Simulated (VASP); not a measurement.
# CoO (rocksalt type) (Fm-3m) in VASP: notebook

CoO (rocksalt type) is run at these levels: PBE; tasks: density of states, electric field gradients.

All numbers are computed with VASP 6.6.1; they aren't measurements. Logs are shortened: lines on timing, memory, paths and dates and some standing lists are left out, and cuts for length are marked.

## (1) The cell of the first run

The structure is cubic, space group Fm-3m (No. 225). The conventional cell has a = 4.248 Å, b = 4.248 Å, c = 4.248 Å, α = 90.00°, β = 90.00°, γ = 90.00°. Within 2.8 Å of Co (site symmetry m-3m) lie 6 O at 2.12 Å. Within 2.8 Å of O (site symmetry m-3m) lie 6 Co at 2.12 Å.

## (2) Density of states, PBE, collinear spin, ferromagnetic start

File POSCAR:

```
CoO
1.0
    0.0000000000      2.1237773250      2.1237773250
    2.1237773250      0.0000000000      2.1237773250
    2.1237773250      2.1237773250      0.0000000000
Co O
1 1
Direct
    0.0000000000      0.0000000000      0.0000000000
    0.5000000000      0.5000000000      0.5000000000
```

File INCAR.step1:

```
PREC = Accurate
ENCUT = 520
EDIFF = 1E-7
ISMEAR = -1
SIGMA = 0.08
LREAL = F
LASPH = T
NELM = 150
ALGO = Normal
ISIF = 2
LWAVE = F
LCHARG = T
ISPIN = 2
MAGMOM = 2 0
LMAXMIX = 4
GGA = PE
NBANDS = 18
```

File KPOINTS.step1:

```
Automatic mesh
0
Gamma
  13 13 13
```

File INCAR.step2:

```
PREC = Accurate
ENCUT = 520
EDIFF = 1E-7
ISMEAR = -5
SIGMA = 0.08
LREAL = F
LASPH = T
NELM = 150
ALGO = Normal
ISIF = 2
LWAVE = F
LCHARG = F
ISPIN = 2
MAGMOM = 2 0
LORBIT = 11
LMAXMIX = 4
GGA = PE
NBANDS = 18
NEDOS = 1001
ICHARG = 11
```

File KPOINTS.step2:

```
Automatic mesh
0
Gamma
  20 20 20
```

Potentials or basis: VASP PAW PBE potentials, release 64 (Co, O).

The run is started by

```bash
> cat potpaw_PBE.64/Co/POTCAR potpaw_PBE.64/O/POTCAR > POTCAR
> cp INCAR.step1 INCAR
> cp KPOINTS.step1 KPOINTS
> mpirun -np 1 vasp_std > vasp.out
> cp INCAR.step2 INCAR
> cp KPOINTS.step2 KPOINTS
> mpirun -np 1 vasp_std > vasp.out
```

OUTCAR:

```text
PREC = Accurate
   ENCUT = 520
   EDIFF = 1E-7
   ISMEAR = -5
   LREAL = F
   LASPH = T
   NELM = 150
   ISIF = 2
   ISPIN = 2
   LORBIT = 11
   GGA = PE
   ICHARG = 11

 ion  position               nearest neighbor table
   1  0.000  0.000  0.000-   2 2.12   2 2.12   2 2.12   2 2.12   2 2.12   2 2.12
   2  0.500  0.500  0.500-   1 2.12   1 2.12   1 2.12   1 2.12   1 2.12   1 2.12

  LATTYP: Found a face centered cubic cell.
 ALAT       =     4.2475546500

  Lattice vectors:

 A1 = (   0.0000000000,   2.1237773250,   2.1237773250)
 A2 = (   2.1237773250,   0.0000000000,   2.1237773250)
 A3 = (   2.1237773250,   2.1237773250,   0.0000000000)

Analysis of symmetry for initial positions (statically):
=====================================================================
 Subroutine PRICEL returns:
 Original cell was already a primitive cell.

 Routine SETGRP: Setting up the symmetry group for a
 face centered cubic supercell.

 Subroutine GETGRP returns: Found 48 space group operations
 (whereof 48 operations were pure point group operations)
 out of a pool of 48 trial point group operations.

The static configuration has the point symmetry O_h .

Analysis of symmetry for dynamics (positions and initial velocities):
=====================================================================
 Subroutine PRICEL returns:
 Original cell was already a primitive cell.

 Routine SETGRP: Setting up the symmetry group for a
 face centered cubic supercell.

 Subroutine GETGRP returns: Found 48 space group operations
 (whereof 48 operations were pure point group operations)
 out of a pool of 48 trial point group operations.

The dynamic configuration has the point symmetry O_h .

Analysis of structural, dynamic, and magnetic symmetry:
=====================================================================
 Subroutine PRICEL returns:
 Original cell was already a primitive cell.

 Routine SETGRP: Setting up the symmetry group for a
 face centered cubic supercell.

 Subroutine GETGRP returns: Found 48 space group operations
 (whereof 48 operations were pure point group operations)
 out of a pool of 48 trial point group operations.

The overall configuration has the point symmetry O_h .

 Subroutine INISYM returns: Found 48 space group operations
 (whereof 48 operations are pure point group operations),
 and found     1 'primitive' translations

----------------------------------------------------------------------------------------

                                     Primitive cell

  volume of cell :      19.1583

  direct lattice vectors                    reciprocal lattice vectors
     0.000000000  2.123777325  2.123777325    -0.235429578  0.235429578  0.235429578
     2.123777325  0.000000000  2.123777325     0.235429578 -0.235429578  0.235429578
     2.123777325  2.123777325  0.000000000     0.235429578  0.235429578 -0.235429578

  length of vectors
     3.003474696  3.003474696  3.003474696     0.407775991  0.407775991  0.407775991

  position of ions in fractional coordinates (direct lattice)
     0.000000000  0.000000000  0.000000000
     0.500000000  0.500000000  0.500000000

  ion indices of the primitive-cell ions
   primitive index   ion index
                 1           1
                 2           2

----------------------------------------------------------------------------------------

 KPOINTS: Automatic mesh

Automatic generation of k-mesh.
 Grid dimensions read from file:
 generate k-points for:   20   20   20

 Generating k-lattice:

  Cartesian coordinates                     Fractional coordinates (reciprocal lattice)
    -0.011771479  0.011771479  0.011771479     0.050000000  0.000000000  0.000000000
     0.011771479 -0.011771479  0.011771479     0.000000000  0.050000000  0.000000000
     0.011771479  0.011771479 -0.011771479     0.000000000  0.000000000  0.050000000

  Length of vectors
     0.020388800  0.020388800  0.020388800

  Shift w.r.t. Gamma in fractional coordinates (k-lattice)
     0.000000000  0.000000000  0.000000000

 TETIRR: Found   1093 inequivalent tetrahedra from    48000

 Subroutine IBZKPT returns following result:
 ===========================================

 Found    256 irreducible k-points:

 Following reciprocal coordinates:
            Coordinates               Weight
  0.000000  0.000000  0.000000      1.000000
  0.050000  0.000000  0.000000      8.000000
  0.100000  0.000000  0.000000      8.000000
  0.150000  0.000000  0.000000      8.000000
  0.200000  0.000000  0.000000      8.000000
  0.250000  0.000000  0.000000      8.000000
[... 16 lines left out ...]
 -0.400000  0.050000  0.000000     24.000000
 -0.350000  0.050000  0.000000     24.000000
 [... further k-points ...]
   k-points           NKPTS =    256   k-points in BZ     NKDIM =    256   number of bands    NBANDS=     18
   number of dos      NEDOS =   1001   number of ions     NIONS =      2
   total plane-waves  NPLWV =  13824
   dimension x,y,z NGX =    24 NGY =   24 NGZ =   24
   dimension x,y,z NGXF=    48 NGYF=   48 NGZF=   48
   ions per type =               1   1
   NGX,Y,Z   is equivalent  to a cutoff of  13.28, 13.28, 13.28 a.u.
   NGXF,Y,Z  is equivalent  to a cutoff of  26.57, 26.57, 26.57 a.u.
 SYSTEM =  unknown system
   PREC   = accura    normal or accurate (medium, high low for compatibility)
   ISTART =      0    job   : 0-new  1-cont  2-samecut
   ICHARG =     11    charge: 1-file 2-atom 10-const
   ISPIN  =      2    spin polarized calculation?
   LNONCOLLINEAR =      F non collinear calculations
   LSORBIT =      F    spin-orbit coupling
   LASPH  =      T    aspherical Exc in radial PAW
   ENCUT  =  520.0 eV  38.22 Ry    6.18 a.u.   5.58  5.58  5.58*2*pi/ulx,y,z
   NELM   =    150;   NELMIN=  2; NELMDL=  0     # of ELM steps
   EDIFF  = 0.1E-06   stopping-criterion for ELM
   LREAL  =      F    real-space projection
   EDIFFG = 0.1E-05   stopping-criterion for IOM
   NSW    =      0    number of steps for IOM
   IBRION =     -1    ionic relax: 0-MD 1-quasi-New 2-CG
   NFREE  =      0    steps in history (QN), initial steepest desc. (CG)
   ISIF   =      2    stress and relaxation
   ISYM   =      2    0-nonsym 1-usesym 2-fastsym
   POTIM  = 0.5000    time-step for ionic-motion
   TEBEG  =    0.0;   TEEND  =   0.0 temperature during run
   PSTRESS=    0.0 pullay stress
   NELECT =      15.0000    total number of electrons
   NUPDOWN=      -1.0000    fix difference up-down
   EMIN   =  10.00;   EMAX   =-10.00  energy-range for DOS
   EFERMI =   0.00;   METHOD = LEGACY
   ISMEAR =    -5;   SIGMA  =   0.08  broadening in eV -4-tet -1-fermi 0-gaus
   EFERMI_NEDOS =   21; number of points for ismear=-14 and -15
   IALGO  =     38    algorithm
   IMIX   =      4    mixing-type and parameters
     AMIX     =   0.40;   BMIX     =  1.00
     AMIX_MAG =   1.60;   BMIX_MAG =  1.00
  volume/ion in A,a.u.               =       9.58        64.64
  Fermi-wavevector in a.u.,A,eV,Ry     =   1.508874  2.851358 30.976389  2.276700
  Thomas-Fermi vector in A             =   2.619271
   LORBIT       =     11    0 simple, 1 ext, 2 COOP (PROOUT), +10 PAW based schemes
   GGA     = PE    functional components
   LHFCALC =     F    Hartree Fock is set to
   AEXX    =    0.0000 exact exchange contribution
   IVDW    =     0    specifies the selected vdW correction
   LEPSILON=     F    determine dielectric tensor
   LRPA    =     F    only Hartree local field effects (RPA)
 spin polarized calculation
 Fermi weights with tetrahedron method with Bloechl corrections
  energy-cutoff  :      520.00
  volume of cell :       19.16
 maximum number of plane-waves:       533

 number of electron      15.0000006 magnetization       2.8421014

 Free energy of the ion-electron system (eV)
  ---------------------------------------------------
  ext. energy  EPLUGINS =         0.00000000
  ---------------------------------------------------
  free energy    TOTEN  =       -13.04587012 eV

  energy without entropy =      -13.04587012  energy(sigma->0) =      -13.04587012

 E-fermi :   8.0282     XC(G=0): -12.4575

 val. band max:        8.0498725237   @ k =  -0.2500   0.2000   0.0000
 cond. band min:       8.0197288156   @ k =  -0.2500   0.2500   0.0000
 fundamental gap:     -0.0301437081
 Fermi energy:         8.0281515012

 spin component 1

 k-point     1 :       0.0000    0.0000    0.0000
  band No.  band energies     occupation
      1     -12.2417      1.00000
      2       4.7974      1.00000
      3       4.7974      1.00000
      4       4.8747      1.00000
      5       4.8747      1.00000
      6       4.8747      1.00000
[... 10 lines left out ...]
     17      29.6544      0.00000
     18      33.0781      0.00000
[... 463 lines left out ...]
 k-point    24 :      -0.3500    0.0500    0.0000
  band No.  band energies     occupation
      1     -11.2159      1.00000
      2       0.4655      1.00000
      3       2.1848      1.00000
      4       2.2941      1.00000
      5       5.5658      1.00000
      6       5.6004      1.00000
[... 10 lines left out ...]
     17      34.7921      0.00000
     18      36.9179      0.00000

 [... further k-points ...]

 spin component 2

 k-point     1 :       0.0000    0.0000    0.0000
  band No.  band energies     occupation
      1     -11.7683      1.00000
      2       5.4016      1.00000
      3       5.4016      1.00000
      4       5.4016      1.00000
      5       6.9125      1.00000
      6       6.9126      1.00000
[... 10 lines left out ...]
     17      30.6021      0.00000
     18      33.8919      0.00000
[... 463 lines left out ...]
 k-point    24 :      -0.3500    0.0500    0.0000
  band No.  band energies     occupation
      1     -10.7143      1.00000
      2       1.0233      1.00000
      3       3.5324      1.00000
      4       3.5594      1.00000
      5       7.6760      1.00000
      6       7.7624      1.00000
[... 10 lines left out ...]
     17      35.1732      0.00000
     18      37.4261      0.00000

 [... further k-points ...]
[... 5 lines left out ...]
  --------------------------------------------------------------------------------------
  -------------------------------------------------------------------------------------
  Total       -0.4820153     -0.4820153     -0.4820153      0.0000000     -0.0000000     -0.0000000
  in kB      -40.3101590    -40.3101590    -40.3101590      0.0000000     -0.0000000     -0.0000000
  external PRESSURE =     -40.3101590 kB  Pullay stress =       0.0000000 kB

 VOLUME and BASIS-vectors are now :
 -----------------------------------------------------------------------------
  energy-cutoff  :      520.00
  volume of cell :       19.16
      direct lattice vectors                 reciprocal lattice vectors
     0.000000000  2.123777325  2.123777325    -0.235429578  0.235429578  0.235429578
     2.123777325  0.000000000  2.123777325     0.235429578 -0.235429578  0.235429578
     2.123777325  2.123777325  0.000000000     0.235429578  0.235429578 -0.235429578

 POSITION                                       TOTAL-FORCE (eV/Angst)
 -----------------------------------------------------------------------------------
      0.00000      0.00000      0.00000        -0.000000     -0.000000     -0.000000
      2.12378      2.12378      2.12378         0.000000      0.000000      0.000000
 -----------------------------------------------------------------------------------
    total drift:                                0.000000     -0.000000     -0.000000

  FREE ENERGIE OF THE ION-ELECTRON SYSTEM (eV)
  ---------------------------------------------------
  free  energy   TOTEN  =       -13.0458701246 eV

  energy  without entropy=      -13.0458701246  energy(sigma->0) =      -13.04587012

 total charge

# of ion       s       p       d       tot
------------------------------------------
    1        0.295   0.361   7.144   7.801
    2        1.556   3.433   0.000   4.990
--------------------------------------------------
tot          1.852   3.795   7.144  12.791

 magnetization (x)

# of ion       s       p       d       tot
------------------------------------------
    1        0.021   0.018   2.517   2.556
    2        0.029   0.265   0.000   0.293
--------------------------------------------------
tot          0.050   0.283   2.517   2.850
```

Run time: 89 s. Hardware: 1 thread of Intel Xeon Platinum 8375C at 2.90GHz (Ice Lake), shared host; peak memory 0.25 GiB.

Results:

| Quantity | Value |
| --- | --- |
| Net moment | 2.84 μB per cell |
| Site moments | Co +2.56; O +0.29 μB |
| Valence electrons inside the program's atomic spheres | Co 7.80; O 4.99 |

Caveat: a cell with one magnetic atom can't hold antiferromagnetic order, which such compounds often take; semilocal functionals often make such compounds metallic where correlation or magnetic order opens a gap, which also shifts bond lengths; tetrahedron occupations give inexact forces and stress in metals.

(Part 1 of 2 ends here.)
